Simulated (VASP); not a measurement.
# Ta5O (F-43m) in VASP: further runs

Ta5O is run at these levels: PBE; tasks: single point, relaxation of cell and atoms.

Everything below comes from runs of VASP 6.6.1. Logs are shortened: lines on timing, memory, paths and dates and some standing lists are left out, and cuts for length are marked.

### Step 1. The cell of the first run

Symmetry: F-43m, No. 216, cubic system. Conventional cell: a = 7.020 Å, b = 7.020 Å, c = 7.020 Å, α = 90.00°, β = 90.00°, γ = 90.00°. Ta (site symmetry -43m) has 12 Ta at 2.91 Å and 4 O at 3.04 Å within 3.8 Å. Within 3.3 Å of Ta (site symmetry 3m) lie 9 Ta at 2.48 to 2.91 Å and 3 O at 2.91 Å. O (site symmetry -43m) has 16 Ta at 2.91 to 3.04 Å within 3.8 Å.

The cell was generated, and may not be a known phase.

### Step 2. Single point, PBE

Input file INCAR:

```
SYSTEM = Ta5O
ALGO = Normal ; EDIFF = 1E-6
ENCUT = 520 ; GGA = PE
ISIF = 2 ; ISMEAR = 0
LASPH = .True. ; LCHARG = .False.
LREAL = .False. ; LWAVE = .False.
NBANDS = 40 ; NELM = 100
PREC = Accurate ; SIGMA = 0.1
```

Input file KPOINTS:

```
k-points
0
Gamma
  4 4 4
  0 0 0
```

Input file POSCAR:

```
Ta5O
1.0
    0.0000000000      3.5102157700      3.5102157700
    3.5102157700      0.0000000000      3.5102157700
    3.5102157700      3.5102157700      0.0000000000
Ta O
5 1
Direct
    0.7500000000      0.7500000000      0.7500000000
    0.3750000000      0.3750000000      0.8750000000
    0.3750000000      0.8750000000      0.3750000000
    0.8750000000      0.3750000000      0.3750000000
    0.3750000000      0.3750000000      0.3750000000
    0.0000000000      0.0000000000      0.0000000000
```

Potentials or basis: VASP PAW PBE potentials, release 64 (Ta_pv, O).

On the command line:

```sh
$ cat potpaw_PBE.64/Ta_pv/POTCAR potpaw_PBE.64/O/POTCAR > POTCAR
$ mpirun -np 1 vasp_std > vasp.out
```

OUTCAR:

```text
SYSTEM = Ta5O
   EDIFF = 1E-6
   ENCUT = 520
   GGA = PE
   ISIF = 2
   ISMEAR = 0
   LASPH = .True.
   LREAL = .False.
   NELM = 100
   PREC = Accurate

 ion  position               nearest neighbor table
   1  0.750  0.750  0.750-   2 2.91   3 2.91   5 2.91   2 2.91   4 2.91   5 2.91   3 2.91   4 2.91
                             5 2.91   2 2.91   3 2.91   4 2.91
   2  0.375  0.375  0.875-   5 2.48   3 2.48   4 2.48   5 2.48   3 2.48   4 2.48   1 2.91   1 2.91
                             1 2.91
   3  0.375  0.875  0.375-   5 2.48   2 2.48   2 2.48   4 2.48   5 2.48   4 2.48   1 2.91   1 2.91
                             1 2.91
   4  0.875  0.375  0.375-   5 2.48   2 2.48   3 2.48   2 2.48   3 2.48   5 2.48   1 2.91   1 2.91
                             1 2.91
   5  0.375  0.375  0.375-   2 2.48   3 2.48   4 2.48   2 2.48   3 2.48   4 2.48   1 2.91   1 2.91
                             1 2.91
   6  0.000  0.000  0.000-

  LATTYP: Found a face centered cubic cell.
 ALAT       =     7.0204315400

  Lattice vectors:

 A1 = (   0.0000000000,   3.5102157700,   3.5102157700)
 A2 = (   3.5102157700,   0.0000000000,   3.5102157700)
 A3 = (   3.5102157700,   3.5102157700,   0.0000000000)

Analysis of symmetry for initial positions (statically):
=====================================================================
 Subroutine PRICEL returns:
 Original cell was already a primitive cell.

 Routine SETGRP: Setting up the symmetry group for a
 face centered cubic supercell.

 Subroutine GETGRP returns: Found 24 space group operations
 (whereof 24 operations were pure point group operations)
 out of a pool of 48 trial point group operations.

The static configuration has the point symmetry T_d .

Analysis of symmetry for dynamics (positions and initial velocities):
=====================================================================
 Subroutine PRICEL returns:
 Original cell was already a primitive cell.

 Routine SETGRP: Setting up the symmetry group for a
 face centered cubic supercell.

 Subroutine GETGRP returns: Found 24 space group operations
 (whereof 24 operations were pure point group operations)
 out of a pool of 48 trial point group operations.

The dynamic configuration has the point symmetry T_d .

 Subroutine INISYM returns: Found 24 space group operations
 (whereof 24 operations are pure point group operations),
[... 87 lines left out ...]
   EDIFF  = 0.1E-05   stopping-criterion for ELM
   LREAL  =      F    real-space projection
   EDIFFG = 0.1E-04   stopping-criterion for IOM
   NSW    =      0    number of steps for IOM
   IBRION =     -1    ionic relax: 0-MD 1-quasi-New 2-CG
   NFREE  =      0    steps in history (QN), initial steepest desc. (CG)
   ISIF   =      2    stress and relaxation
   ISYM   =      2    0-nonsym 1-usesym 2-fastsym
   POTIM  = 0.5000    time-step for ionic-motion
   TEBEG  =    0.0;   TEEND  =   0.0 temperature during run
   PSTRESS=    0.0 pullay stress
   NELECT =      61.0000    total number of electrons
   NUPDOWN=      -1.0000    fix difference up-down
   EMIN   =  10.00;   EMAX   =-10.00  energy-range for DOS
   EFERMI =   0.00;   METHOD = LEGACY
   ISMEAR =     0;   SIGMA  =   0.10  broadening in eV -4-tet -1-fermi 0-gaus
   EFERMI_NEDOS =   21; number of points for ismear=-14 and -15
   IALGO  =     38    algorithm
   IMIX   =      4    mixing-type and parameters
     AMIX     =   0.40;   BMIX     =  1.00
     AMIX_MAG =   1.60;   BMIX_MAG =  1.00
  volume/ion in A,a.u.               =      14.42        97.29
  Fermi-wavevector in a.u.,A,eV,Ry     =   1.457161  2.753636 28.889510  2.123319
  Thomas-Fermi vector in A             =   2.573995
   LORBIT       =      0    0 simple, 1 ext, 2 COOP (PROOUT), +10 PAW based schemes
   GGA     = PE    functional components
   LHFCALC =     F    Hartree Fock is set to
   AEXX    =    0.0000 exact exchange contribution
   IVDW    =     0    specifies the selected vdW correction
   LEPSILON=     F    determine dielectric tensor
   LRPA    =     F    only Hartree local field effects (RPA)
 non-spin polarized calculation
 Gauss-broadening in eV      SIGMA  =   0.10
  energy-cutoff  :      520.00
  volume of cell :       86.50
 maximum number of plane-waves:      2346
 NGX is ok and might be reduce to    40

 number of electron      61.0000009 magnetization

 Free energy of the ion-electron system (eV)
  ---------------------------------------------------
  ext. energy  EPLUGINS =         0.00000000
  ---------------------------------------------------
  free energy    TOTEN  =       -54.41592420 eV

  energy without entropy =      -54.35634695  energy(sigma->0) =      -54.38613557

 E-fermi :   6.6795     XC(G=0): -13.0478

 val. band max:        6.6614833208   @ k =   0.5000   0.2500   0.0000
 cond. band min:       6.6823214628   @ k =   0.5000   0.2500   0.0000
 fundamental gap:      0.0208381420
 Fermi energy:         6.6794997385

 k-point     1 :       0.0000    0.0000    0.0000
  band No.  band energies     occupation
      1     -30.0815      2.00000
      2     -28.2858      2.00000
      3     -28.2858      2.00000
      4     -28.2858      2.00000
      5     -27.5518      2.00000
      6     -27.5518      2.00000
[... 333 lines left out ...]
     39       9.7718      0.00000
     40      10.5337      0.00000

------------------------ aborting loop because EDIFF is reached ----------------------------------------

  FORCE on cell =-STRESS in cart. coord.  units (eV):
  Direction    XX          YY          ZZ          XY          YZ          ZX
  --------------------------------------------------------------------------------------
  -------------------------------------------------------------------------------------
  Total       34.0856310     34.0856310     34.0856310     -0.0000000     -0.0000000      0.0000000
  in kB      631.3213632    631.3213632    631.3213632     -0.0000000     -0.0000000      0.0000000
  external PRESSURE =     631.3213632 kB  Pullay stress =       0.0000000 kB

 VOLUME and BASIS-vectors are now :
 -----------------------------------------------------------------------------
  energy-cutoff  :      520.00
  volume of cell :       86.50
      direct lattice vectors                 reciprocal lattice vectors
     0.000000000  3.510215770  3.510215770    -0.142441386  0.142441386  0.142441386
     3.510215770  0.000000000  3.510215770     0.142441386 -0.142441386  0.142441386
     3.510215770  3.510215770  0.000000000     0.142441386  0.142441386 -0.142441386

 POSITION                                       TOTAL-FORCE (eV/Angst)
 -----------------------------------------------------------------------------------
      5.26532      5.26532      5.26532         0.000000      0.000000      0.000000
      4.38777      4.38777      2.63266        -0.399025     -0.399025      0.399025
      4.38777      2.63266      4.38777        -0.399025      0.399025     -0.399025
      2.63266      4.38777      4.38777         0.399025     -0.399025     -0.399025
      2.63266      2.63266      2.63266         0.399025      0.399025      0.399025
      0.00000      0.00000      0.00000         0.000000      0.000000      0.000000
 -----------------------------------------------------------------------------------
    total drift:                               -0.000000     -0.000000     -0.000000

  FREE ENERGIE OF THE ION-ELECTRON SYSTEM (eV)
  ---------------------------------------------------
  free  energy   TOTEN  =       -54.4159241988 eV

  energy  without entropy=      -54.3563469486  energy(sigma->0) =      -54.38613557
```

Run time: 26 s. Hardware: 1 thread of Intel Xeon 6975P-C (Granite Rapids), shared host; peak memory 0.24 GiB.

Results:

- Free energy: -54.4159 eV
- Pressure: 63.1 GPa
- Band gap on the k mesh: zero (an odd number of electrons rules out a gap without spin polarisation)

Levels at points of the mesh, in eV from the Fermi level:
| k point | band 26 | band 27 | band 28 | band 29 | band 30 | band 31 | band 32 | band 33 | band 34 | band 35 |
| --- | --- | --- | --- | --- | --- | --- | --- | --- | --- | --- |
| (0.00, 0.00, 0.00) | -2.58 | -1.03 | -1.03 | -1.03 | 0.21 | 0.21 | 1.37 | 1.37 | 1.37 | 4.70 |
| (0.50, 0.00, 0.00) | -2.16 | -1.36 | -1.04 | -1.04 | -0.57 | 0.18 | 0.18 | 0.43 | 1.52 | 1.52 |
| (0.50, 0.50, 0.00) | -1.75 | -1.46 | -0.76 | -0.37 | -0.37 | -0.31 | 0.14 | 0.62 | 0.62 | 1.21 |

Caveat: the k points lie up to 0.39 Å⁻¹ apart, too coarse for converged energies and pressures of a metal; spin-orbit coupling is left out, which moves the levels of the heavy elements.

### Step 3. Single point, PBE

This run uses another cell than the first one, of 18.86 Å³/atom.

Input file INCAR:

```
SYSTEM = Ta5O
  PREC = Accurate
  ENCUT = 520
  EDIFF = 1E-6
  ISMEAR = 0
  SIGMA = 0.1
  LREAL = .False.
  LASPH = .True.
  NELM = 60
  ALGO = Normal
  ISIF = 2
  LWAVE = .False.
  LCHARG = .False.
  GGA = PE
  NBANDS = 40
```

Input file KPOINTS:

```
Automatic mesh
0
Gamma
  4 4 4
  0 0 0
```

Input file POSCAR:

```
Ta5O
1.0
    0.0000000000      3.8391170681      3.8391170681
    3.8391170681      0.0000000000      3.8391170681
    3.8391170681      3.8391170681      0.0000000000
Ta O
5 1
Direct
    0.7500000000      0.7500000000      0.7500000000
    0.3775189262      0.3775189262      0.8674432213
    0.3775189262      0.8674432213      0.3775189262
    0.8674432213      0.3775189262      0.3775189262
    0.3775189262      0.3775189262      0.3775189262
    0.0000000000      0.0000000000      0.0000000000
```

Potentials or basis: VASP PAW PBE potentials, release 64 (Ta_pv, O).

On the command line:

```sh
$ cat potpaw_PBE.64/Ta_pv/POTCAR potpaw_PBE.64/O/POTCAR > POTCAR
$ mpirun -np 1 vasp_std > vasp.out
```

It took 25 s on 1 thread of Intel Xeon 6975P-C (Granite Rapids), shared host; peak memory 0.24 GiB.

The run converged. Its results:

- Free energy: -58.7703 eV
- Pressure: 0.2 GPa
- Largest force: 0.031 eV/Å
- Band gap on the k mesh: zero (an odd number of electrons rules out a gap without spin polarisation)

Forces in eV/Å, atoms in the order of the input:
```
Ta   0.000  0.000  0.000
Ta   0.018  0.018 -0.018
Ta   0.018 -0.018  0.018
Ta  -0.018  0.018  0.018
Ta  -0.018 -0.018 -0.018
O    0.000  0.000  0.000
```

Levels at points of the mesh, in eV from the Fermi level:
```tsv
k point	band 26	band 27	band 28	band 29	band 30	band 31	band 32	band 33	band 34	band 35
(0.00, 0.00, 0.00)	-1.79	-1.04	-1.04	-1.04	0.10	0.10	0.85	0.85	0.85	3.57
(0.50, 0.00, 0.00)	-1.68	-1.18	-0.81	-0.81	-0.78	-0.17	0.12	0.12	1.15	1.15
(0.50, 0.50, 0.00)	-1.37	-1.17	-0.84	-0.60	-0.28	-0.01	-0.01	0.35	0.35	0.71
```

Caveat: spin-orbit coupling is left out, which moves the levels of the heavy elements.

### Step 4. Relaxation of cell and atoms, PBE

Input file INCAR:

```
SYSTEM = Ta5O
ALGO = Normal
EDIFF = 1E-7
EDIFFG = -0.04
ENCUT = 600
GGA = PE
IBRION = 2
ISIF = 3
ISMEAR = 0
LASPH = .True.
LCHARG = .False.
LREAL = .False.
LWAVE = .False.
NELM = 80
NSW = 90
PREC = Accurate
SIGMA = 0.1
```

Input file KPOINTS:

```
k-points
0
Gamma
  4 4 4
  0 0 0
```

Input file POSCAR:

```
Ta5O
1.0
    0.0000000000      3.5102157700      3.5102157700
    3.5102157700      0.0000000000      3.5102157700
    3.5102157700      3.5102157700      0.0000000000
Ta O
5 1
Direct
    0.7500000000      0.7500000000      0.7500000000
    0.3750000000      0.3750000000      0.8750000000
    0.3750000000      0.8750000000      0.3750000000
    0.8750000000      0.3750000000      0.3750000000
    0.3750000000      0.3750000000      0.3750000000
    0.0000000000      0.0000000000      0.0000000000
```

Potentials or basis: VASP PAW PBE potentials, release 64 (Ta_pv, O).

On the command line:

```sh
$ cat potpaw_PBE.64/Ta_pv/POTCAR potpaw_PBE.64/O/POTCAR > POTCAR
$ mpirun -np 1 vasp_std > vasp.out
```

OUTCAR:

```text
SYSTEM = Ta5O
   EDIFF = 1E-7
   EDIFFG = -0.04
   ENCUT = 600
   GGA = PE
   IBRION = 2
   ISIF = 3
   ISMEAR = 0
   LASPH = .True.
   LREAL = .False.
   NELM = 80
   NSW = 90
   PREC = Accurate

 ion  position               nearest neighbor table
   1  0.750  0.750  0.750-   2 2.91   3 2.91   5 2.91   2 2.91   4 2.91   5 2.91   3 2.91   4 2.91
                             5 2.91   2 2.91   3 2.91   4 2.91
   2  0.375  0.375  0.875-   5 2.48   3 2.48   4 2.48   5 2.48   3 2.48   4 2.48   1 2.91   1 2.91
                             1 2.91
   3  0.375  0.875  0.375-   5 2.48   2 2.48   2 2.48   4 2.48   5 2.48   4 2.48   1 2.91   1 2.91
                             1 2.91
   4  0.875  0.375  0.375-   5 2.48   2 2.48   3 2.48   2 2.48   3 2.48   5 2.48   1 2.91   1 2.91
                             1 2.91
   5  0.375  0.375  0.375-   2 2.48   3 2.48   4 2.48   2 2.48   3 2.48   4 2.48   1 2.91   1 2.91
                             1 2.91
   6  0.000  0.000  0.000-

  LATTYP: Found a face centered cubic cell.
 ALAT       =     7.0204315400

  Lattice vectors:

[... 218 lines left out ...]

 k-point     1 :       0.0000    0.0000    0.0000
  band No.  band energies     occupation
      1     -34.3811      2.00000
      2     -34.3811      2.00000
      3     -34.3811      2.00000
      4     -33.7939      2.00000
      5     -33.7939      2.00000
      6     -33.7939      2.00000
[... 500 lines left out ...]
--------------------------------------- Ionic step        7  -------------------------------------------

 number of electron      61.0000004 magnetization

 Free energy of the ion-electron system (eV)
  ---------------------------------------------------
  ext. energy  EPLUGINS =         0.00000000
  ---------------------------------------------------
  free energy    TOTEN  =       -58.75953369 eV

  energy without entropy =      -58.72980303  energy(sigma->0) =      -58.74466836

 E-fermi :   4.4720     XC(G=0): -11.6541

 val. band max:        4.4692646865   @ k =  -0.2500   0.2500   0.0000
 cond. band min:       4.5439177253   @ k =  -0.2500   0.2500   0.0000
 fundamental gap:      0.0746530388
 Fermi energy:         4.4720236354

 k-point     1 :       0.0000    0.0000    0.0000
  band No.  band energies     occupation
      1     -30.8833      2.00000
      2     -30.4082      2.00000
      3     -30.4082      2.00000
      4     -30.4082      2.00000
      5     -30.0617      2.00000
      6     -30.0617      2.00000
[... 334 lines left out ...]
  FREE ENERGIE OF THE ION-ELECTRON SYSTEM (eV)
  ---------------------------------------------------
  free  energy   TOTEN  =       -58.7595336927 eV

  energy  without entropy=      -58.7298030259  energy(sigma->0) =      -58.74466836

 reached required accuracy - stopping structural energy minimisation
```

OSZICAR:

```text
N       E                     dE             d eps       ncg     rms          rms(c)
DAV:   1     0.692089984706E+03    0.69209E+03   -0.36947E+04   576   0.200E+03
DAV:   2    -0.114860003619E+02   -0.70358E+03   -0.68594E+03   608   0.569E+02
DAV:   3    -0.554710976685E+02   -0.43985E+02   -0.42225E+02   744   0.114E+02
[... 101 lines left out ...]
DAV:   6    -0.587595441072E+02    0.27510E-04   -0.10279E-04   732   0.550E-02    0.247E-02
DAV:   7    -0.587595332965E+02    0.10811E-04   -0.70141E-05   644   0.461E-02    0.913E-03
DAV:   8    -0.587595337845E+02   -0.48798E-06   -0.78119E-06   764   0.153E-02    0.304E-03
DAV:   9    -0.587595336649E+02    0.11952E-06   -0.66472E-07   612   0.505E-03    0.106E-03
DAV:  10    -0.587595336927E+02   -0.27731E-07   -0.10164E-07   332   0.221E-03
   7 F= -.58759534E+02 E0= -.58744668E+02  d E =-.218136E-01
```

CONTCAR:

```text
Ta5O
   1.00000000000000
    -0.0000000000000000    3.8386226935329470    3.8386226935329470
     3.8386226935329470    0.0000000000000000    3.8386226935329470
     3.8386226935329470    3.8386226935329470   -0.0000000000000000
  Ta              O
     5     1
Direct
     0.7500000000000000    0.7500000000000000    0.7500000000000000
     0.3774678773362797    0.3774678773362797    0.8675963679911608
     0.3774678773362797    0.8675963679911608    0.3774678773362797
     0.8675963679911608    0.3774678773362797    0.3774678773362797
     0.3774678773362797    0.3774678773362797    0.3774678773362797
     0.0000000000000000    0.0000000000000000    0.0000000000000000

  0.00000000E+00  0.00000000E+00  0.00000000E+00
  0.00000000E+00  0.00000000E+00  0.00000000E+00
  0.00000000E+00  0.00000000E+00  0.00000000E+00
  0.00000000E+00  0.00000000E+00  0.00000000E+00
  0.00000000E+00  0.00000000E+00  0.00000000E+00
  0.00000000E+00  0.00000000E+00  0.00000000E+00
```

Run time: 3.1 min. Hardware: 1 thread of Intel Xeon 6975P-C (Granite Rapids), shared host; peak memory 0.25 GiB.

What came out:

| Item | Value |
| --- | --- |
| Free energy | -58.7595 eV |
| Relaxed volume | 18.85 Å³/atom |
| Relaxed cell | a = 5.429 Å, b = 5.429 Å, c = 5.429 Å, α = 60.00°, β = 60.00°, γ = 60.00° |
| Space group after relaxing (to 0.1 Å) | F-43m (No. 216) |
| Pressure after relaxing | 0.2 GPa |
| Band gap on the k mesh | zero (an odd number of electrons rules out a gap without spin polarisation) |

Final structure:
```yaml
crystal:
  lattice:
    - [0.00000, 3.83862, 3.83862]
    - [3.83862, 0.00000, 3.83862]
    - [3.83862, 3.83862, 0.00000]
  atoms:
    - { symbol: Ta, position: [0.75000, 0.75000, 0.75000] }
    - { symbol: Ta, position: [0.37747, 0.37747, 0.86760] }
    - { symbol: Ta, position: [0.37747, 0.86760, 0.37747] }
    - { symbol: Ta, position: [0.86760, 0.37747, 0.37747] }
    - { symbol: Ta, position: [0.37747, 0.37747, 0.37747] }
    - { symbol: O, position: [0.00000, 0.00000, 0.00000] }
```

Levels at points of the mesh, in eV from the Fermi level:
```tsv
k point	band 28	band 29	band 30	band 31	band 32	band 33
(0.00, 0.00, 0.00)	-1.04	-1.04	0.10	0.10	0.85	0.85
(0.50, 0.00, 0.00)	-0.81	-0.81	-0.78	-0.17	0.12	0.12
(0.50, 0.50, 0.00)	-0.84	-0.60	-0.28	-0.02	-0.02	0.35
```

Caveat: the k points lie up to 0.35 Å⁻¹ apart in the final cell, too coarse for converged energies and pressures of a metal; the volume moved by over 15 % at a fixed basis, so the end points are rough; spin-orbit coupling is left out, which moves the levels of the heavy elements.

### Step 5. The runs side by side

```tsv
task	cell	cutoff (eV)	gap on the mesh (eV)	pressure (GPa)
single point	a = 4.964 Å, angles 60.0°, 6 atoms, atomic positions A	520	none	63.1
single point	a = 5.429 Å, angles 60.0°, 6 atoms, atomic positions B	520	none	0.2
relaxation of cell and atoms	relaxed from a = 4.964 Å, angles 60.0°, 6 atoms, atomic positions A	600	none	0.2
```

Alike in all rows: level PBE; potentials or basis VASP PAW PBE potentials, release 64 (Ta_pv, O); no spin polarisation; k mesh 4 × 4 × 4; smearing gaussian 0.1 eV.

Caveats: some runs use coarse meshes; spin-orbit coupling is left out, which moves the levels of the heavy elements; the volume moved by over 15 % at a fixed basis, so the end points are rough (at least some runs).

Absolute energies hang on the potentials; compare differences alone.

The gap in the log of VASP goes by the Fermi energy; the results here count the filled bands.